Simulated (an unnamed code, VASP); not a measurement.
# One calculation of La3In, two programs

```
CELL_PARAMETERS angstrom
5.01667 0.00000 0.00000
0.00000 5.01667 0.00000
0.00000 0.00000 5.01667
ATOMIC_POSITIONS crystal
La 0.00000 0.50000 0.50000
La 0.50000 0.00000 0.50000
La 0.50000 0.50000 0.00000
In 0.00000 0.00000 0.00000
```

Change from the starting cell: volume scaled by 0.96, crystal datasets.

Alike in both runs: task electric field gradients; functional PBEsol; k mesh 7 × 7 × 7; occupations fermi-dirac, width 0.05 eV; no spin polarisation.

|  | VASP | unnamed code |
| --- | --- | --- |
| version | VASP 6.6.1 | unnamed code |
| potentials or method | VASP PAW PBE potentials, release 64 (La, In_d), cutoff 520 eV | all-electron PAW with datasets made for the crystal, scalar-relativistic |

```tsv
	VASP	unnamed code	unnamed code less VASP
pressure (GPa)	-1.2	-1.2	+0.02
size of Vzz on the site where it differs most (V/Å²)	145.4	140.9	-4.54
```

VASP's potentials were made for PBE, not for PBEsol. The unnamed code ran all-electron here, and VASP with PAW potentials.

Neither program's run includes spin-orbit coupling.

Cost of the runs:

|  | VASP | unnamed code |
| --- | --- | --- |
| wall time | not given | 14 s |
| run on | 1 core | 1 thread |
| processor | Intel Xeon Platinum 8488C (Sapphire Rapids) | Intel Xeon 6975P-C (Granite Rapids) |
| launch command | `mpirun -np 1 vasp_std > vasp.out` | `dft run input.yaml --threads 1 --pin off --max-ram 4096MiB --backend cpu --events-out ev --progress --plain --runs-dir out` |

Each time is that of a single run on a host shared with other jobs, which can slow it. A run may also have computed things that aren't shown. The unnamed code was a development build.
